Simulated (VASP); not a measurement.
# Co (P6/mmm) in VASP: a series of runs

Runs on Co. Level: LDA. Tasks: single point.

Program: VASP 6.6.1. These are calculated values, not measurements. Logs are shortened: lines on timing, memory, paths and dates and some standing lists are left out, and cuts for length are marked.

## (1) The cell of the first run

The structure is hexagonal, space group P6/mmm (No. 191). Conventional cell: a = 3.765 Å, b = 3.765 Å, c = 2.305 Å, α = 90.00°, β = 90.00°, γ = 120.00°. Co (site symmetry 6/mmm) has 14 Co at 2.30 to 2.46 Å within 3.0 Å. Within 2.9 Å of Co (site symmetry -6m2) lie 11 Co at 2.17 to 2.46 Å.

This isn't the form of Co at room conditions, which is hcp.

## (2) Single point, LDA (9.43 Å³/atom)

Contents of INCAR:

```
SYSTEM = Co
ALGO     = Normal         ! electronic algorithm
EDIFF    = 1E-6           ! SCF threshold, eV
ENCUT    = 690            ! plane-wave cutoff, eV
GGA_COMPAT= .FALSE.      
ISIF     = 2              ! what is computed and relaxed
ISMEAR   = -1             ! smearing method
LASPH    = .TRUE.         ! aspherical terms in the spheres
LCHARG   = .FALSE.        ! write CHGCAR
LREAL    = .FALSE.        ! projectors in reciprocal space
LWAVE    = .FALSE.        ! write WAVECAR
NBANDS   = 32             ! bands
NELM     = 120            ! most SCF steps
PREC     = Accurate       ! precision mode
SIGMA    = 0.1            ! smearing width, eV
```

Contents of KPOINTS:

```
k-points
0
G
  11 11 15
  0 0 0
```

Contents of POSCAR:

```
Co
1.0
    3.7649786110      0.0000000000      0.0000000000
   -1.8824893055      3.2605671218      0.0000000000
    0.0000000000      0.0000000000      2.3049006355
Co
3
Direct
    0.0000000000      0.0000000000      0.0000000000
    0.3333333333      0.6666666667      0.5000000000
    0.6666666667      0.3333333333      0.5000000000
```

Potentials or basis: VASP PAW LDA potentials, release 64 (Co_sv).

Run with:

```sh
cat potpaw_LDA.64/Co_sv/POTCAR > POTCAR
mpirun -np 1 vasp_std > vasp.out
```

OUTCAR:

```text
SYSTEM = Co
   EDIFF = 1E-6
   ENCUT = 690
   ISIF = 2
   ISMEAR = -1
   LASPH = .TRUE.
   LREAL = .FALSE.
   NELM = 120
   PREC = Accurate

 ion  position               nearest neighbor table
   1  0.000  0.000  0.000-   2 2.46   3 2.46   2 2.46   3 2.46   2 2.46   2 2.46   3 2.46   3 2.46
                             3 2.46   3 2.46   2 2.46   2 2.46
   2  0.333  0.667  0.500-   3 2.17   3 2.17   3 2.17   1 2.46   1 2.46   1 2.46   1 2.46   1 2.46
                             1 2.46
   3  0.667  0.333  0.500-   2 2.17   2 2.17   2 2.17   1 2.46   1 2.46   1 2.46   1 2.46   1 2.46
                             1 2.46

  LATTYP: Found a hexagonal cell.
 ALAT       =     3.7649786110
 C/A-ratio  =     0.6121948817

  Lattice vectors:

 A1 = (   3.7649786110,   0.0000000000,   0.0000000000)
 A2 = (  -1.8824893055,   3.2605671218,   0.0000000000)
 A3 = (   0.0000000000,   0.0000000000,   2.3049006355)

Analysis of symmetry for initial positions (statically):
=====================================================================
 Subroutine PRICEL returns:
 Original cell was already a primitive cell.

 Routine SETGRP: Setting up the symmetry group for a
 hexagonal supercell.

 Subroutine GETGRP returns: Found 24 space group operations
 (whereof 24 operations were pure point group operations)
 out of a pool of 24 trial point group operations.

The static configuration has the point symmetry D_6h.

Analysis of symmetry for dynamics (positions and initial velocities):
=====================================================================
 Subroutine PRICEL returns:
 Original cell was already a primitive cell.

 Routine SETGRP: Setting up the symmetry group for a
 hexagonal supercell.

 Subroutine GETGRP returns: Found 24 space group operations
 (whereof 24 operations were pure point group operations)
 out of a pool of 24 trial point group operations.

The dynamic configuration has the point symmetry D_6h.

 Subroutine INISYM returns: Found 24 space group operations
 (whereof 24 operations are pure point group operations),
 and found     1 'primitive' translations

----------------------------------------------------------------------------------------

                                     Primitive cell

  volume of cell :      28.2949

  direct lattice vectors                    reciprocal lattice vectors
     3.764978611  0.000000000  0.000000000     0.265605759  0.153347556  0.000000000
    -1.882489306  3.260567122  0.000000000     0.000000000  0.306695112  0.000000000
     0.000000000  0.000000000  2.304900636     0.000000000  0.000000000  0.433858182

  length of vectors
     3.764978611  3.764978611  2.304900636     0.306695112  0.306695112  0.433858182

  position of ions in fractional coordinates (direct lattice)
     0.000000000  0.000000000  0.000000000
     0.333333333  0.666666667  0.500000000
     0.666666667  0.333333333  0.500000000

  ion indices of the primitive-cell ions
   primitive index   ion index
                 1           1
                 2           2
                 3           3

----------------------------------------------------------------------------------------

 KPOINTS: k-points

Automatic generation of k-mesh.
 Grid dimensions read from file:
 generate k-points for:   11   11   15

 Generating k-lattice:

  Cartesian coordinates                     Fractional coordinates (reciprocal lattice)
     0.024145978  0.013940687  0.000000000     0.090909091  0.000000000  0.000000000
     0.000000000  0.027881374  0.000000000     0.000000000  0.090909091  0.000000000
     0.000000000  0.000000000  0.028923879     0.000000000  0.000000000  0.066666667

  Length of vectors
     0.027881374  0.027881374  0.028923879

  Shift w.r.t. Gamma in fractional coordinates (k-lattice)
     0.000000000  0.000000000  0.000000000

 Subroutine IBZKPT returns following result:
 ===========================================

 Found    128 irreducible k-points:

 Following reciprocal coordinates:
            Coordinates               Weight
  0.000000  0.000000  0.000000      1.000000
  0.090909  0.000000  0.000000      6.000000
  0.181818 -0.000000  0.000000      6.000000
  0.272727 -0.000000  0.000000      6.000000
  0.363636  0.000000  0.000000      6.000000
  0.454545 -0.000000  0.000000      6.000000
[... 16 lines left out ...]
  0.090909  0.090909  0.066667     12.000000
  0.181818  0.090909  0.066667     24.000000
 [... further k-points ...]
   k-points           NKPTS =    128   k-points in BZ     NKDIM =    128   number of bands    NBANDS=     32
   number of dos      NEDOS =    301   number of ions     NIONS =      3
   total plane-waves  NPLWV =  20480
   dimension x,y,z NGX =    32 NGY =   32 NGZ =   20
   dimension x,y,z NGXF=    64 NGYF=   64 NGZF=   40
   ions per type =               3
   NGX,Y,Z   is equivalent  to a cutoff of  14.13, 14.13, 14.43 a.u.
   NGXF,Y,Z  is equivalent  to a cutoff of  28.26, 28.26, 28.85 a.u.
 SYSTEM =  Co
   PREC   = accura    normal or accurate (medium, high low for compatibility)
   ISTART =      0    job   : 0-new  1-cont  2-samecut
   ICHARG =      2    charge: 1-file 2-atom 10-const
   ISPIN  =      1    spin polarized calculation?
   LNONCOLLINEAR =      F non collinear calculations
   LSORBIT =      F    spin-orbit coupling
   LASPH  =      T    aspherical Exc in radial PAW
   ENCUT  =  690.0 eV  50.71 Ry    7.12 a.u.   8.06  8.06  4.94*2*pi/ulx,y,z
   NELM   =    120;   NELMIN=  2; NELMDL= -5     # of ELM steps
   EDIFF  = 0.1E-05   stopping-criterion for ELM
   LREAL  =      F    real-space projection
   EDIFFG = 0.1E-04   stopping-criterion for IOM
   NSW    =      0    number of steps for IOM
   IBRION =     -1    ionic relax: 0-MD 1-quasi-New 2-CG
   NFREE  =      0    steps in history (QN), initial steepest desc. (CG)
   ISIF   =      2    stress and relaxation
   ISYM   =      2    0-nonsym 1-usesym 2-fastsym
   POTIM  = 0.5000    time-step for ionic-motion
   TEBEG  =    0.0;   TEEND  =   0.0 temperature during run
   PSTRESS=    0.0 pullay stress
   NELECT =      51.0000    total number of electrons
   NUPDOWN=      -1.0000    fix difference up-down
   EMIN   =  10.00;   EMAX   =-10.00  energy-range for DOS
   EFERMI =   0.00;   METHOD = LEGACY
   ISMEAR =    -1;   SIGMA  =   0.10  broadening in eV -4-tet -1-fermi 0-gaus
   EFERMI_NEDOS =   21; number of points for ismear=-14 and -15
   IALGO  =     38    algorithm
   IMIX   =      4    mixing-type and parameters
     AMIX     =   0.40;   BMIX     =  1.00
     AMIX_MAG =   1.60;   BMIX_MAG =  1.00
  volume/ion in A,a.u.               =       9.43        63.65
  Fermi-wavevector in a.u.,A,eV,Ry     =   1.992335  3.764966 54.006925  3.969397
  Thomas-Fermi vector in A             =   3.009782
   LORBIT       =      0    0 simple, 1 ext, 2 COOP (PROOUT), +10 PAW based schemes
   GGA     = CA    functional components
   LHFCALC =     F    Hartree Fock is set to
   AEXX    =    0.0000 exact exchange contribution
   IVDW    =     0    specifies the selected vdW correction
   LEPSILON=     F    determine dielectric tensor
   LRPA    =     F    only Hartree local field effects (RPA)
 non-spin polarized calculation
  energy-cutoff  :      690.00
  volume of cell :       28.29
 maximum number of plane-waves:      1180
   NGX = 17   NGY = 17   NGZ =  9

 number of electron      51.0000009 magnetization

 Free energy of the ion-electron system (eV)
  ---------------------------------------------------
  ext. energy  EPLUGINS =         0.00000000
  ---------------------------------------------------
  free energy    TOTEN  =       -23.85691386 eV

  energy without entropy =      -23.59912051  energy(sigma->0) =      -23.72801718

 E-fermi :  13.9945     XC(G=0): -15.2356

 val. band max:       13.9934203907   @ k =   0.3636   0.2727   0.2667
 cond. band min:      13.9946639775   @ k =   0.1818  -0.0000   0.2000
 fundamental gap:      0.0012435867
 Fermi energy:        13.9944911513

 k-point     1 :       0.0000    0.0000    0.0000
  band No.  band energies     occupation
      1     -80.3343      2.00000
      2     -80.1686      2.00000
      3     -80.1453      2.00000
      4     -44.4113      2.00000
      5     -44.4113      2.00000
      6     -44.1099      2.00000
[... 24 lines left out ...]
     31      21.7002      0.00000
     32      21.7002      0.00000

 k-point     2 :       0.0909    0.0000    0.0000
  band No.  band energies     occupation
      1     -80.3309      2.00000
      2     -80.1714      2.00000
      3     -80.1460      2.00000
      4     -44.4210      2.00000
      5     -44.4111      2.00000
      6     -44.0973      2.00000
[... 24 lines left out ...]
     31      22.6683      0.00000
     32      23.3135      0.00000

 k-point     3 :       0.1818   -0.0000    0.0000
  band No.  band energies     occupation
      1     -80.3211      2.00000
      2     -80.1794      2.00000
      3     -80.1480      2.00000
      4     -44.4437      2.00000
      5     -44.4047      2.00000
      6     -44.0652      2.00000
[... 24 lines left out ...]
     31      22.7524      0.00000
     32      25.0264      0.00000

 k-point     4 :       0.2727   -0.0000    0.0000
  band No.  band energies     occupation
      1     -80.3062      2.00000
      2     -80.1919      2.00000
      3     -80.1506      2.00000
      4     -44.4693      2.00000
      5     -44.3840      2.00000
      6     -44.0325      2.00000
[... 24 lines left out ...]
     31      22.6901      0.00000
     32      26.8182      0.00000

 k-point     5 :       0.3636    0.0000    0.0000
  band No.  band energies     occupation
      1     -80.2885      2.00000
      2     -80.2074      2.00000
      3     -80.1530      2.00000
      4     -44.4900      2.00000
      5     -44.3475      2.00000
      6     -44.0566      2.00000
[... 584 lines left out ...]
     31      22.6586      0.00000
     32      28.7910      0.00000

 k-point    22 :       0.4545   -0.0000    0.0667
  band No.  band energies     occupation
      1     -80.2710      2.00000
      2     -80.2189      2.00000
      3     -80.1524      2.00000
      4     -44.4972      2.00000
      5     -44.3088      2.00000
      6     -44.1056      2.00000
[... 24 lines left out ...]
     31      22.6362      0.00000
     32      30.7111      0.00000

 k-point    23 :       0.0909    0.0909    0.0667
  band No.  band energies     occupation
      1     -80.3217      2.00000
      2     -80.1747      2.00000
      3     -80.1456      2.00000
      4     -44.4329      2.00000
      5     -44.4063      2.00000
      6     -44.0706      2.00000
[... 24 lines left out ...]
     31      23.6122      0.00000
     32      23.6608      0.00000

 k-point    24 :       0.1818    0.0909    0.0667
  band No.  band energies     occupation
      1     -80.3093      2.00000
      2     -80.1848      2.00000
      3     -80.1479      2.00000
      4     -44.4535      2.00000
      5     -44.3946      2.00000
      6     -44.0421      2.00000
[... 24 lines left out ...]
     31      23.4199      0.00000
     32      25.1214      0.00000

 [... further k-points ...]
[... 5 lines left out ...]
  --------------------------------------------------------------------------------------
  -------------------------------------------------------------------------------------
  Total        2.2126295      2.2126295      2.1571901      0.0000000      0.0000000      0.0000000
  in kB      125.2885619    125.2885619    122.1493421      0.0000000      0.0000000      0.0000000
  external PRESSURE =     124.2421553 kB  Pullay stress =       0.0000000 kB

 VOLUME and BASIS-vectors are now :
 -----------------------------------------------------------------------------
  energy-cutoff  :      690.00
  volume of cell :       28.29
      direct lattice vectors                 reciprocal lattice vectors
     3.764978611  0.000000000  0.000000000     0.265605759  0.153347556  0.000000000
    -1.882489306  3.260567122  0.000000000     0.000000000  0.306695112  0.000000000
     0.000000000  0.000000000  2.304900636     0.000000000  0.000000000  0.433858182

 POSITION                                       TOTAL-FORCE (eV/Angst)
 -----------------------------------------------------------------------------------
      0.00000      0.00000      0.00000         0.000000      0.000000      0.000000
     -0.00000      2.17371      1.15245         0.000000     -0.000000      0.000000
      1.88249      1.08686      1.15245        -0.000000      0.000000      0.000000
 -----------------------------------------------------------------------------------
    total drift:                               -0.000000      0.000000     -0.000000

  FREE ENERGIE OF THE ION-ELECTRON SYSTEM (eV)
  ---------------------------------------------------
  free  energy   TOTEN  =       -23.8569138578 eV

  energy  without entropy=      -23.5991205057  energy(sigma->0) =      -23.72801718
```

It took 2.7 min on 1 thread of Intel Xeon Platinum 8375C at 2.90GHz (Ice Lake), shared host; peak memory 0.23 GiB.

Results:

| Quantity | Value |
| --- | --- |
| Free energy | -23.8569 eV |
| Pressure | 12.4 GPa |
| Band gap on the k mesh | zero (an odd number of electrons rules out a gap without spin polarisation) |

Caveat: the cell stands under pressure; the run has no spin polarisation.

## (3) Single point, LDA, collinear spin, ferromagnetic start (9.38 Å³/atom)

This run uses another cell than the first one, of 9.38 Å³/atom.

Contents of INCAR:

```
SYSTEM = Co
PREC = Accurate
ENCUT = 690
EDIFF = 1E-6
ISMEAR = -1
SIGMA = 0.05
LREAL = .False.
LASPH = .True.
NELM = 200
ALGO = Normal
ISIF = 2
LWAVE = .False.
LCHARG = .False.
ISPIN = 2
MAGMOM = 1.577 1.603 1.603
LORBIT = 11
LMAXMIX = 4
GGA = CA
NBANDS = 36
GGA_COMPAT = .False.
```

Contents of KPOINTS:

```
Automatic mesh
0
Gamma
  11 11 15
  0 0 0
```

Contents of POSCAR:

```
Co
1.0
    3.7499164597      0.0000000000      0.0000000000
   -1.8749582299      3.2475229162      0.0000000000
    0.0000000000      0.0000000000      2.3115592666
Co
3
Direct
    0.0000000000      0.0000000000      0.0000000000
    0.3333333333      0.6666666667      0.5000000000
    0.6666666667      0.3333333333      0.5000000000
```

Potentials or basis: VASP PAW LDA potentials, release 64 (Co_sv).

Run with:

```sh
cat potpaw_LDA.64/Co_sv/POTCAR > POTCAR
mpirun -np 1 vasp_std > vasp.out
```

It took 4.3 min on 1 thread of Intel Xeon Platinum 8488C (Sapphire Rapids), shared host; peak memory 0.33 GiB.

Results (log left out):

* Free energy: -24.0612 eV
* Pressure: 23.5 GPa
* Net moment: 4.23 μB per cell
* Site moments: Co +1.47, +1.40 (each value once) μB
* Valence electrons inside the program's atomic spheres: Co 15.17, 15.24 (each value once)

Stress tensor (GPa, compression positive):
```
25.01  0.00  0.00
 0.00 25.01  0.00
 0.00  0.00 20.58
```

Levels at points of the mesh, in eV from the Fermi level:
Spin up:
```
           k point  band 26  band 27  band 28  band 29  band 30  band 31
(0.00, 0.00, 0.00)    -1.83    -0.25    -0.25     7.43     7.43     7.43
```
Spin down:
| k point | band 22 | band 23 | band 24 | band 25 | band 26 | band 27 |
| --- | --- | --- | --- | --- | --- | --- |
| (0.00, 0.00, 0.00) | -1.12 | -0.50 | -0.50 | -0.41 | -0.41 | 1.35 |

Caveat: the cell stands under pressure.

## (4) Single point, LDA, collinear spin, ferromagnetic start (9.79 Å³/atom)

This run uses another cell than the first one, of 9.79 Å³/atom.

Contents of INCAR:

```
SYSTEM = Co
ALGO = Normal
EDIFF = 1E-6
ENCUT = 690
GGA = CA
GGA_COMPAT = .False.
ISIF = 2
ISMEAR = -1
ISPIN = 2
LASPH = .True.
LCHARG = .False.
LMAXMIX = 4
LORBIT = 11
LREAL = .False.
LWAVE = .False.
MAGMOM = 1.577 1.603 1.603
NBANDS = 36
NELM = 200
PREC = Accurate
SIGMA = 0.05
```

Contents of KPOINTS:

```
k-points
0
Gamma
  11 11 15
  0 0 0
```

Contents of POSCAR:

```
Co
1.0
    3.8034939335      0.0000000000      0.0000000000
   -1.9017469668      3.2939223695      0.0000000000
    0.0000000000      0.0000000000      2.3445860039
Co
3
Direct
    0.0000000000      0.0000000000      0.0000000000
    0.3333333333      0.6666666667      0.5000000000
    0.6666666667      0.3333333333      0.5000000000
```

Run with:

```sh
cat potpaw_LDA.64/Co_sv/POTCAR > POTCAR
mpirun -np 1 vasp_std > vasp.out
```

Run time: 4.6 min. Hardware: 1 thread of Intel Xeon Platinum 8488C (Sapphire Rapids), shared host; peak memory 0.35 GiB.

Results (log left out):

```
Free energy                                           : -24.1937 eV
Pressure                                              : 9.0 GPa
Net moment                                            : 4.39 μB per cell
Site moments                                          : Co +1.51, +1.47 (each value once) μB
Valence electrons inside the program's atomic spheres : Co 15.13, 15.19 (each value once)
```

Stress tensor (GPa, compression positive):
```
9.81 0.00 0.00
0.00 9.81 0.00
0.00 0.00 7.30
```

Levels at points of the mesh, in eV from the Fermi level:
Spin up:
| k point | band 25 | band 26 | band 27 | band 28 | band 29 | band 30 | band 31 | band 32 |
| --- | --- | --- | --- | --- | --- | --- | --- | --- |
| (0.00, 0.00, 0.00) | -1.81 | -1.81 | -0.33 | -0.33 | 7.13 | 7.13 | 7.13 | 7.13 |
Spin down:
```csv
k point,band 21,band 22,band 23,band 24,band 25,band 26
"(0.00, 0.00, 0.00)",-1.01,-1.01,-0.42,-0.42,-0.33,-0.33
```

Caveat: the cell stands under pressure.

## (5) Overview

```csv
spin,cell,smearing,gap on the mesh (eV),pressure (GPa),moment (μB)
off,"a = 3.765, b = 3.765, c = 2.305 Å, angles 90.0, 90.0, 120.0°, 3 atoms",fermi-dirac 0.1 eV,none,12.4,-
"collinear, ferromagnetic start","a = 3.750, b = 3.750, c = 2.312 Å, angles 90.0, 90.0, 120.0°, 3 atoms",fermi-dirac 0.05 eV,none,23.5,4.23
"collinear, ferromagnetic start","a = 3.803, b = 3.803, c = 2.345 Å, angles 90.0, 90.0, 120.0°, 3 atoms",fermi-dirac 0.05 eV,none,9.0,4.39
```

Alike in all rows: task single point; level LDA; potentials or basis VASP PAW LDA potentials, release 64 (Co_sv); k mesh 11 × 11 × 15; cutoff (eV) 690.

Caveats: the cell stands under pressure.

Total energies depend on the potentials used, so only differences within one code and one set of settings carry meaning.
